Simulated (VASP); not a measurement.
Here is a VASP 6.6.1 calculation.

The input INCAR:

```
SYSTEM = TaAs3
PREC = Accurate
ENCUT = 500
EDIFF = 1E-6
ISMEAR = 0
SIGMA = 0.1
LREAL = .FALSE.
LASPH = .TRUE.
NELM = 120
ALGO = Normal
ISIF = 2
LWAVE = .FALSE.
LCHARG = .FALSE.
GGA = PE
NBANDS = 21
GGA_COMPAT = .FALSE.
```

Contents of KPOINTS:

```
Automatic mesh
0
G
  6 6 6
  0 0 0
```

The input POSCAR:

```
TaAs3
1.0
    1.7609771517      1.0167006326      7.3390256397
   -1.7609771517      1.0167006326      7.3390256397
    0.0000000000     -2.0334012652      7.3390256397
Ta As
1 3
Direct
    0.6107534987      0.6107534987      0.6107534987
    0.7632841862      0.7632841862      0.7632841862
    0.0245866104      0.0245866104      0.0245866104
    0.2028766946      0.2028766946      0.2028766946
```

Potentials or basis: VASP PAW PBE potentials, release 64 (Ta_pv, As).

The run is started by

```sh
$ cat potpaw_PBE.64/Ta_pv/POTCAR potpaw_PBE.64/As/POTCAR > POTCAR
$ mpirun -np 1 vasp_std > vasp.out
```

(1) Predict the pressure.

(2) Estimate the band gap on the k mesh.

(3) Estimate the largest force.

Results:

(1) 0.1 GPa.

(2) zero (bands 13 and 14 overlap by 0.71 eV).

(3) 0.016 eV/Å.

Caveat: spin-orbit coupling is left out, which moves the levels of the heavy elements.

Cost: the PBE single point behind this (4 atoms in its input) took 2.5 min of wall time on one MPI rank of Intel Xeon 8481C. The host was shared with other jobs, which can slow a run.
